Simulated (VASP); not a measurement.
# C (Fd-3m) in VASP: further runs

C is run at these levels: PBE; tasks: single point.

All numbers are computed with VASP 6.6.1; they aren't measurements. Logs are shortened: lines on timing, memory, paths and dates and some standing lists are left out, and cuts for length are marked.

### 1 The cell of the first run

Symmetry: Fd-3m, No. 227, cubic system. The conventional cell has a = 3.548 Å, b = 3.548 Å, c = 3.548 Å, α = 90.00°, β = 90.00°, γ = 90.00°. Within 2.0 Å of C (site symmetry -43m) lie 4 C at 1.54 Å.

### 2 Single point, PBE (5.58 Å³/atom)

File INCAR:

```
SYSTEM = C
PREC = Accurate
ENCUT = 600
EDIFF = 1E-6
ISMEAR = 0
SIGMA = 0.01
LREAL = .FALSE.
LASPH = .TRUE.
NELM = 120
ALGO = Normal
ISIF = 2
LWAVE = .FALSE.
LCHARG = .FALSE.
GGA = PE
NBANDS = 11
GGA_COMPAT = .FALSE.
```

File KPOINTS:

```
Automatic mesh
0
G
  12 12 12
  0 0 0
```

File POSCAR:

```
C
1.0
    0.0000000000      1.7738096779      1.7738096779
    1.7738096779      0.0000000000      1.7738096779
    1.7738096779      1.7738096779      0.0000000000
C
2
Direct
    0.0000000000      0.0000000000      0.0000000000
    0.2500000000      0.2500000000      0.2500000000
```

Potentials or basis: VASP PAW PBE potentials, release 64 (C).

Started as:

```sh
> cat potpaw_PBE.64/C/POTCAR > POTCAR
> mpirun -np 1 vasp_std > vasp.out
```

OUTCAR:

```text
SYSTEM = C
   PREC = Accurate
   ENCUT = 600
   EDIFF = 1E-6
   ISMEAR = 0
   LREAL = .FALSE.
   LASPH = .TRUE.
   NELM = 120
   ISIF = 2
   GGA = PE

 ion  position               nearest neighbor table
   1  0.000  0.000  0.000-   2 1.54   2 1.54   2 1.54   2 1.54
   2  0.250  0.250  0.250-   1 1.54   1 1.54   1 1.54   1 1.54

  LATTYP: Found a face centered cubic cell.
 ALAT       =     3.5476193558

  Lattice vectors:

 A1 = (   0.0000000000,   1.7738096779,   1.7738096779)
 A2 = (   1.7738096779,   0.0000000000,   1.7738096779)
 A3 = (   1.7738096779,   1.7738096779,   0.0000000000)

Analysis of symmetry for initial positions (statically):
=====================================================================
 Subroutine PRICEL returns:
 Original cell was already a primitive cell.

 Routine SETGRP: Setting up the symmetry group for a
 face centered cubic supercell.

 Subroutine GETGRP returns: Found 48 space group operations
 (whereof 24 operations were pure point group operations)
 out of a pool of 48 trial point group operations.

The static configuration has the point symmetry T_d .
 The point group associated with its full space group is O_h .

Analysis of symmetry for dynamics (positions and initial velocities):
=====================================================================
 Subroutine PRICEL returns:
 Original cell was already a primitive cell.

 Routine SETGRP: Setting up the symmetry group for a
 face centered cubic supercell.

 Subroutine GETGRP returns: Found 48 space group operations
 (whereof 24 operations were pure point group operations)
 out of a pool of 48 trial point group operations.

The dynamic configuration has the point symmetry T_d .
 The point group associated with its full space group is O_h .

 Subroutine INISYM returns: Found 48 space group operations
 (whereof 24 operations are pure point group operations),
 and found     1 'primitive' translations

----------------------------------------------------------------------------------------

                                     Primitive cell

  volume of cell :      11.1622

  direct lattice vectors                    reciprocal lattice vectors
[... 85 lines left out ...]
   ENCUT  =  600.0 eV  44.10 Ry    6.64 a.u.   5.01  5.01  5.01*2*pi/ulx,y,z
   NELM   =    120;   NELMIN=  2; NELMDL= -5     # of ELM steps
   EDIFF  = 0.1E-05   stopping-criterion for ELM
   LREAL  =      F    real-space projection
   EDIFFG = 0.1E-04   stopping-criterion for IOM
   NSW    =      0    number of steps for IOM
   IBRION =     -1    ionic relax: 0-MD 1-quasi-New 2-CG
   NFREE  =      0    steps in history (QN), initial steepest desc. (CG)
   ISIF   =      2    stress and relaxation
   ISYM   =      2    0-nonsym 1-usesym 2-fastsym
   POTIM  = 0.5000    time-step for ionic-motion
   TEBEG  =    0.0;   TEEND  =   0.0 temperature during run
   PSTRESS=    0.0 pullay stress
   NELECT =       8.0000    total number of electrons
   NUPDOWN=      -1.0000    fix difference up-down
   EMIN   =  10.00;   EMAX   =-10.00  energy-range for DOS
   EFERMI =   0.00;   METHOD = LEGACY
   ISMEAR =     0;   SIGMA  =   0.01  broadening in eV -4-tet -1-fermi 0-gaus
   EFERMI_NEDOS =   21; number of points for ismear=-14 and -15
   IALGO  =     38    algorithm
   IMIX   =      4    mixing-type and parameters
     AMIX     =   0.40;   BMIX     =  1.00
     AMIX_MAG =   1.60;   BMIX_MAG =  1.00
  volume/ion in A,a.u.               =       5.58        37.66
  Fermi-wavevector in a.u.,A,eV,Ry     =   1.465057  2.768556 29.203430  2.146392
  Thomas-Fermi vector in A             =   2.580959
   LORBIT       =      0    0 simple, 1 ext, 2 COOP (PROOUT), +10 PAW based schemes
   GGA     = PE    functional components
   LHFCALC =     F    Hartree Fock is set to
   AEXX    =    0.0000 exact exchange contribution
   IVDW    =     0    specifies the selected vdW correction
   LEPSILON=     F    determine dielectric tensor
   LRPA    =     F    only Hartree local field effects (RPA)
 non-spin polarized calculation
 Gauss-broadening in eV      SIGMA  =   0.01
  energy-cutoff  :      600.00
  volume of cell :       11.16
 maximum number of plane-waves:       388
   NGX =  9   NGY =  9   NGZ =  9

 number of electron       7.9999999 magnetization

 Free energy of the ion-electron system (eV)
  ---------------------------------------------------
  ext. energy  EPLUGINS =         0.00000000
  ---------------------------------------------------
  free energy    TOTEN  =       -18.18311541 eV

  energy without entropy =      -18.18311541  energy(sigma->0) =      -18.18311541

 E-fermi :  10.0448     XC(G=0): -13.3318

 val. band max:        9.9631949311   @ k =   0.0000   0.0000   0.0000
 cond. band min:      14.1534767562   @ k =   0.3333   0.3333   0.0000
 fundamental gap:      4.1902818251
 Fermi energy:        10.0448434822

 k-point     1 :       0.0000    0.0000    0.0000
  band No.  band energies     occupation
      1     -11.7313      2.00000
      2       9.9632      2.00000
      3       9.9632      2.00000
      4       9.9632      2.00000
      5      15.5979      0.00000
      6      15.5979      0.00000
      7      15.5979      0.00000
      8      23.6661      0.00000
      9      29.4658      0.00000
     10      36.6772      0.00000
     11      36.6772      0.00000
[... 309 lines left out ...]
 k-point    24 :      -0.4167    0.1667    0.0000
  band No.  band energies     occupation
      1      -5.4582      2.00000
      2      -2.7257      2.00000
      3       4.4212      2.00000
      4       6.3197      2.00000
      5      17.5678      0.00000
      6      20.2975      0.00000
      7      21.3777      0.00000
      8      25.5959      0.00000
      9      29.5936      0.00000
     10      34.3298      0.00000
     11      34.8360      0.00000

 [... further k-points ...]
[... 5 lines left out ...]
  --------------------------------------------------------------------------------------
  -------------------------------------------------------------------------------------
  Total        0.6353950      0.6353950      0.6353950      0.0000000      0.0000000      0.0000000
  in kB       91.2017787     91.2017787     91.2017787      0.0000000      0.0000000      0.0000000
  external PRESSURE =      91.2017787 kB  Pullay stress =       0.0000000 kB

 VOLUME and BASIS-vectors are now :
 -----------------------------------------------------------------------------
  energy-cutoff  :      600.00
  volume of cell :       11.16
      direct lattice vectors                 reciprocal lattice vectors
     0.000000000  1.773809678  1.773809678    -0.281879170  0.281879170  0.281879170
     1.773809678  0.000000000  1.773809678     0.281879170 -0.281879170  0.281879170
     1.773809678  1.773809678  0.000000000     0.281879170  0.281879170 -0.281879170

 POSITION                                       TOTAL-FORCE (eV/Angst)
 -----------------------------------------------------------------------------------
      0.00000      0.00000      0.00000        -0.000000     -0.000000     -0.000000
      0.88690      0.88690      0.88690         0.000000      0.000000      0.000000
 -----------------------------------------------------------------------------------
    total drift:                                0.000000      0.000000      0.000000

  FREE ENERGIE OF THE ION-ELECTRON SYSTEM (eV)
  ---------------------------------------------------
  free  energy   TOTEN  =       -18.1831154071 eV

  energy  without entropy=      -18.1831154071  energy(sigma->0) =      -18.18311541
```

Wall time 8.8 s (1 thread of Intel Xeon 8481C, shared host); peak memory 0.12 GiB.

What came out:

```yaml
Free_energy: -18.1831 eV
Pressure: 9.1 GPa
Band_gap_on_the_k_mesh: 4.19 eV (least direct gap 5.63 eV)
```

Caveat: the cell stands under pressure. A k mesh can miss the band edges.

### 3 Single point, PBE (5.18 Å³/atom)

This run uses another cell than the first one, of 5.18 Å³/atom.

File INCAR:

```
SYSTEM = C
PREC     = Accurate       ! precision mode
ENCUT    = 600            ! plane-wave cutoff, eV
EDIFF    = 1E-6           ! SCF threshold, eV
ISMEAR   = 0              ! smearing method
SIGMA    = 0.02           ! smearing width, eV
LREAL    = .FALSE.        ! projectors in reciprocal space
LASPH    = .TRUE.         ! aspherical terms in the spheres
NELM     = 120            ! most SCF steps
ALGO     = Normal         ! electronic algorithm
ISIF     = 2              ! what is computed and relaxed
LWAVE    = .FALSE.        ! write WAVECAR
LCHARG   = .TRUE.         ! write CHGCAR
GGA      = PE             ! functional
LELF     = .TRUE.         ! ELF
LVHAR    = .TRUE.       
NBANDS   = 11             ! bands
GGA_COMPAT= .FALSE.
```

File KPOINTS:

```
regular mesh
0
G
  12 12 12
  0 0 0
```

File POSCAR:

```
C
1.0
    0.0000000000      1.7305286444      1.7305286444
    1.7305286444      0.0000000000      1.7305286444
    1.7305286444      1.7305286444      0.0000000000
C
2
Direct
    0.0000000000      0.0000000000      0.0000000000
    0.2500000000      0.2500000000      0.2500000000
```

Potentials or basis: VASP PAW PBE potentials, release 64 (C).

Started as:

```sh
> cat potpaw_PBE.64/C/POTCAR > POTCAR
> mpirun -np 1 vasp_std > vasp.out
```

Wall time 6.5 s (1 thread of Intel Xeon 8481C, shared host); peak memory 0.12 GiB.

The run converged. Its results:

```yaml
Free_energy: -18.0403 eV
Pressure: 48.8 GPa
Band_gap_on_the_k_mesh: 4.36 eV (least direct gap 5.84 eV)
```

Levels at points of the mesh, in eV from the valence-band top:
```tsv
k point	band 2	band 3	band 4	band 5	band 6	band 7
(0.00, 0.00, 0.00)	0.00	0.00	0.00	5.84	5.84	5.84
(0.50, 0.00, 0.00)	-14.42	-3.04	-3.04	8.84	8.84	10.11
(0.50, 0.50, 0.00)	-13.43	-6.86	-6.86	4.94	4.94	18.22
```

Caveat: the cell stands under pressure.

### 4 Single point, PBE (5.81 Å³/atom)

This run uses another cell than the first one, of 5.81 Å³/atom.

File INCAR:

```
PREC     = Accurate       # precision mode
ENCUT    = 600            # plane-wave cutoff, eV
EDIFF    = 1E-6           # SCF threshold, eV
ISMEAR   = 0              # smearing method
SIGMA    = 0.01           # smearing width, eV
LREAL    = False          # projectors in reciprocal space
LASPH    = True           # aspherical terms in the spheres
NELM     = 120            # most SCF steps
ALGO     = Normal         # electronic algorithm
ISIF     = 2              # what is computed and relaxed
LWAVE    = False          # write WAVECAR
LCHARG   = False          # write CHGCAR
GGA      = PE             # functional
NBANDS   = 11             # bands
GGA_COMPAT= False
```

File KPOINTS:

```
regular mesh
0
Gamma
  12 12 12
```

File POSCAR:

```
C
1.0
    0.0000000000      1.7976220453      1.7976220453
    1.7976220453      0.0000000000      1.7976220453
    1.7976220453      1.7976220453      0.0000000000
C
2
Direct
    0.0000000000      0.0000000000      0.0000000000
    0.2500000000      0.2500000000      0.2500000000
```

Started as:

```sh
> cat potpaw_PBE.64/C/POTCAR > POTCAR
> mpirun -np 1 vasp_std > vasp.out
```

Run time: 9.7 s. Hardware: 1 thread of Intel Xeon 8481C, shared host; peak memory 0.12 GiB.

It converged, with:

```yaml
Free_energy: -18.1854 eV
Pressure: -8.3 GPa
Band_gap_on_the_k_mesh: 4.10 eV (least direct gap 5.52 eV)
```

Levels at points of the mesh, in eV from the valence-band top:
```
           k point  band 1  band 2  band 3  band 4  band 5  band 6  band 7  band 8
(0.00, 0.00, 0.00)  -21.16    0.00    0.00    0.00    5.52    5.52    5.52   12.79
(0.50, 0.00, 0.00)  -15.52  -13.11   -2.74   -2.74    8.36    8.36    8.53   15.47
(0.50, 0.50, 0.00)  -12.60  -12.60   -6.15   -6.15    4.71    4.71   16.44   16.44
```

Caveat: the cell stands under tension. A k mesh can miss the band edges.

### 5 Overview

```tsv
cell	smearing	gap on the mesh (eV)	pressure (GPa)
a = 2.509 Å, angles 60.0°, 2 atoms	gaussian 0.01 eV	4.19	9.1
a = 2.447 Å, angles 60.0°, 2 atoms	gaussian 0.02 eV	4.36	48.8
a = 2.542 Å, angles 60.0°, 2 atoms	gaussian 0.01 eV	4.10	-8.3
```

Alike in all rows: task single point; level PBE; potentials or basis VASP PAW PBE potentials, release 64 (C); no spin polarisation; k mesh 12 × 12 × 12; cutoff (eV) 600.

Caveats: the cell stands under pressure (at least some runs); the cell stands under tension (at least some runs).

Absolute energies hang on the potentials; compare differences alone.
